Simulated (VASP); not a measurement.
Set up this calculation in VASP 6.6.1, as the native input.

```yaml
Task: single point
Functional: PBE
Potentials_or_basis: VASP PAW PBE potentials, release 64 (Al, Ga_d, N)
Cutoff: 520 eV
k_mesh: 6 × 6 × 6
Occupations: gaussian, width 0.02 eV
Spin: no spin polarisation
Dipole_correction: no
Further_INCAR_settings: ALGO = Normal; EDIFF = 1e-07; NBANDS = 46
```

The structure of Al2GaN3 lies in POSCAR:

```
Al2GaN3
1.0
    5.4685279571      0.0000000000      0.0000000000
   -2.7342639785      4.7358841321      0.0000000000
    0.0000000000      0.0000000000      5.1031560700
Al Ga N
4 2 6
Direct
    0.6687973566      0.0000000000      0.9972547002
    0.3312026434      0.3312026434      0.9972547002
    0.0000000000      0.6687973566      0.9972547002
    0.0000000000      0.0000000000      0.4986360208
    0.6666666667      0.3333333333      0.4985224039
    0.3333333333      0.6666666667      0.4985224039
    0.6755291097      0.0000000000      0.3715540653
    0.3244708903      0.3244708903      0.3715540653
    0.0000000000      0.6755291097      0.3715540653
    0.0000000000      0.0000000000      0.8738579029
    0.6666666667      0.3333333333      0.8870174860
    0.3333333333      0.6666666667      0.8870174860
```

The input as run:

INCAR

```
SYSTEM = Al2GaN3
PREC     = Accurate       ! precision mode
ENCUT    = 520            ! plane-wave cutoff, eV
EDIFF    = 1E-7           ! SCF threshold, eV
ISMEAR   = 0              ! smearing method
SIGMA    = 0.02           ! smearing width, eV
LREAL    = .False.        ! projectors in reciprocal space
LASPH    = .True.         ! aspherical terms in the spheres
NELM     = 80             ! most SCF steps
ALGO     = Normal         ! electronic algorithm
ISIF     = 2              ! what is computed and relaxed
LWAVE    = .False.        ! write WAVECAR
LCHARG   = .True.         ! write CHGCAR
GGA      = PE             ! functional
LELF     = .True.         ! ELF
LVHAR    = .True.       
NBANDS   = 46             ! bands
```

KPOINTS

```
regular mesh
0
Gamma
  6 6 6
  0 0 0
```

Potentials or basis: VASP PAW PBE potentials, release 64 (Al, Ga_d, N).

The run is started by

```console
$ cat potpaw_PBE.64/Al/POTCAR potpaw_PBE.64/Ga_d/POTCAR potpaw_PBE.64/N/POTCAR > POTCAR
$ mpirun -np 1 vasp_std > vasp.out
```

It gave:

```
Pressure               : -0.1 GPa
Largest force          : 0.023 eV/Å
Band gap on the k mesh : 3.21 eV
```

Wall time 2.3 min on 1 thread of Intel(R) Xeon(R) 6975P-C (Granite Rapids) (shared host), peak memory 0.34 GiB.
